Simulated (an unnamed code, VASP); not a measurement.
# One calculation of HgTe, two programs

The input INCAR:

```
SYSTEM = HgTe
PREC = Accurate
ENCUT = 500
EDIFF = 1E-6
ISMEAR = 0
SIGMA = 0.1
LREAL = .FALSE.
LASPH = .TRUE.
NELM = 120
ALGO = Normal
ISIF = 2
LWAVE = .FALSE.
LCHARG = .FALSE.
GGA = PE
NBANDS = 26
GGA_COMPAT = .FALSE.
```

File KPOINTS:

```
Automatic mesh
0
G
  10 10 8
  0 0 0
```

File POSCAR:

```
HgTe
1.0
    3.0079893181     -3.4497677014      0.0000000000
    3.0079893181      3.4497677014      0.0000000000
    0.0000000000      0.0000000000      5.8847234840
Hg Te
2 2
Direct
    0.3133907696      0.6866092304      0.7500000000
    0.6866092304      0.3133907696      0.2500000000
    0.7923124365      0.2076875635      0.7500000000
    0.2076875635      0.7923124365      0.2500000000
```

Input for the unnamed code:

```yaml
crystal:
  lattice:
    - [3.0079893181, -3.4497677014, 0.0]
    - [3.0079893181, 3.4497677014, 0.0]
    - [0.0, 0.0, 5.884723484]
  atoms:
    - { symbol: Hg, position: [0.3133907696, 0.6866092304, 0.75] }
    - { symbol: Hg, position: [0.6866092304, 0.3133907696, 0.25] }
    - { symbol: Te, position: [0.7923124365, 0.2076875635, 0.75] }
    - { symbol: Te, position: [0.2076875635, 0.7923124365, 0.25] }
basis:
  ecutwfc: 420
kpoints:
  mp_grid: { grid: [10, 10, 8] }
hamiltonian:
  xc: pbe
scf:
  occupations: { method: gaussian, width: 0.1 }
output:
  forces: true
  stress: true
  eigenvalues: true
```

Alike in both runs: task single point; functional PBE; k mesh 10 × 10 × 8; occupations gaussian, width 0.1 eV; no spin polarisation.

```csv
,VASP,unnamed code
version,VASP 6.6.1,unnamed code
potentials or method,"VASP PAW PBE potentials, release 64 (Hg, Te)","scalar-relativistic, plane waves, PAW"
plane-wave cutoff (eV),500,420
valence electrons in the cell,36,72
```

|  | VASP | unnamed code | unnamed code less VASP |
| --- | --- | --- | --- |
| gap on the k mesh at the Fermi level (eV) | none | none | - |
| pressure (GPa) | -1.1 | -1.2 | -0.07 |
| traceless stress, the component that is largest in VASP (GPa) | 0.66 | 0.63 | -0.032 |
| rms of the force components (eV/Å) | 0.082 | 0.084 | +0.0024 |

Atom by atom the forces differ by 0.004 eV/Å (rms over components). A gap of «none» marks a metal or a gap that the smearing closes. VASP's potentials hold 36 valence electrons a cell and the unnamed code's 72, so a difference there can come from the potentials and not from the codes.

Spin-orbit coupling is off throughout.
